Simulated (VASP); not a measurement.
Hf3CuSi4O16 (a cell with a defect), 24 atoms in the cell. The cell holds a defect, 24 atoms: a = 6.647 Å, b = 6.647 Å, c = 6.015 Å, α = 90.00°, β = 90.00°, γ = 90.00°. 

```yaml
Program: VASP 6.6.1
Task: single point
Functional: PBE
Potentials_or_basis: VASP PAW PBE potentials, release 64 (Hf_pv, Cu, Si, O)
Cutoff: 520 eV
k_mesh: 1 × 1 × 1
Occupations: fermi-dirac, width 0.01 eV
Spin: collinear spin
Starting_moments: "[-0.01, 0.0, 0.01, 1.0, 0.0, 0.0, 0.0, 0.0, 0.04, 0.22, 0.15, 0.06, 0.06, 0.19, 0.04, 0.21, 0.12, 0.05, 0.09, 0.21, 0.05, 0.17, 0.04, 0.12] μB"
Fixed_moment: 3 μB
Dipole_correction: no
Further_INCAR_settings: ALGO = Normal; EDIFF = 1e-06; NBANDS = 98
```

Potentials or basis: VASP PAW PBE potentials, release 64 (Hf_pv, Cu, Si, O).

Command:

```console
$ cat potpaw_PBE.64/Hf_pv/POTCAR potpaw_PBE.64/Cu/POTCAR potpaw_PBE.64/Si/POTCAR potpaw_PBE.64/O/POTCAR > POTCAR
$ mpirun -np 1 vasp_gam > vasp.out
```

Hardware: 1 thread of Intel(R) Xeon(R) Processor (Emerald Rapids), on a shared host.

Task: How long does it take, and how much memory?

Result: Run time: 4.4 min on 1 thread of Intel(R) Xeon(R) Processor (Emerald Rapids), on a shared host, peak memory 0.45 GiB. Counts: scf iterations 33, k points 1.
